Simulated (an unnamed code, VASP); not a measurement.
# Two plane-wave programs on NaI

File INCAR:

```
SYSTEM = NaI
PREC = Accurate ; ENCUT = 500
EDIFF = 1E-6 ; ISMEAR = 0
SIGMA = 0.01 ; LREAL = .FALSE.
LASPH = .TRUE. ; NELM = 120
ALGO = Normal ; ISIF = 2
LWAVE = .FALSE. ; LCHARG = .FALSE.
GGA = CA ; NBANDS = 14
GGA_COMPAT = .FALSE.
```

KPOINTS

```
Automatic mesh
0
G
  3 3 3
  0 0 0
```

POSCAR

```
NaI
1.0
    0.0000000000      3.2364000000      3.2364000000
    3.2364000000      0.0000000000      3.2364000000
    3.2364000000      3.2364000000      0.0000000000
Na I
1 1
Direct
    0.0109118823      0.9969018823      0.9919881177
    0.5109400000      0.4948600000      0.4962900000
```

Input for the unnamed code:

```yaml
crystal:
  lattice:
    - [0.0, 3.2364, 3.2364]
    - [3.2364, 0.0, 3.2364]
    - [3.2364, 3.2364, 0.0]
  atoms:
    - { symbol: Na, position: [0.01091188233840069, 0.9969018823384007, 0.9919881176615993] }
    - { symbol: I, position: [0.51094, 0.49486, 0.49629] }
basis:
  ecutwfc: 540.0
  xc_grid: 2
kpoints:
  mp_grid:
    grid: [3, 3, 3]
hamiltonian:
  xc: lda
scf:
  convergence:
    dr2_threshold: 1.0e-09
  occupations:
    method: fixed
output:
  forces: true
  stress: true
```

Alike in both runs: task single point; functional LDA; k mesh 3 × 3 × 3; no spin polarisation.

|  | VASP | unnamed code |
| --- | --- | --- |
| version | VASP 6.6.1 | unnamed code |
| potentials or method | VASP PAW LDA potentials, release 64 (Na_pv, I), cutoff 500 eV | plane waves, PAW |
| occupations | gaussian, width 0.01 eV | fixed |
| valence electrons in the cell | 14 | 26 |

|  | VASP | unnamed code | unnamed code less VASP |
| --- | --- | --- | --- |
| pressure (GPa) | -1.3 | -1.3 | -0.02 |
| rms of the force components (eV/Å) | 0.007 | 0.007 | -0.0001 |

LDA's correlation is that of Perdew and Zunger in VASP and of Perdew and Wang (1992) in the unnamed code. Atom by atom the forces differ by 0.000 eV/Å (rms over components). VASP's potentials hold 14 valence electrons a cell and the unnamed code's 26, so a difference there can come from the potentials and not from the codes. The unnamed code's warnings: stress scf threshold loose.

The k mesh is coarse, so the values compare programs but aren't converged. Spin-orbit coupling is off throughout.
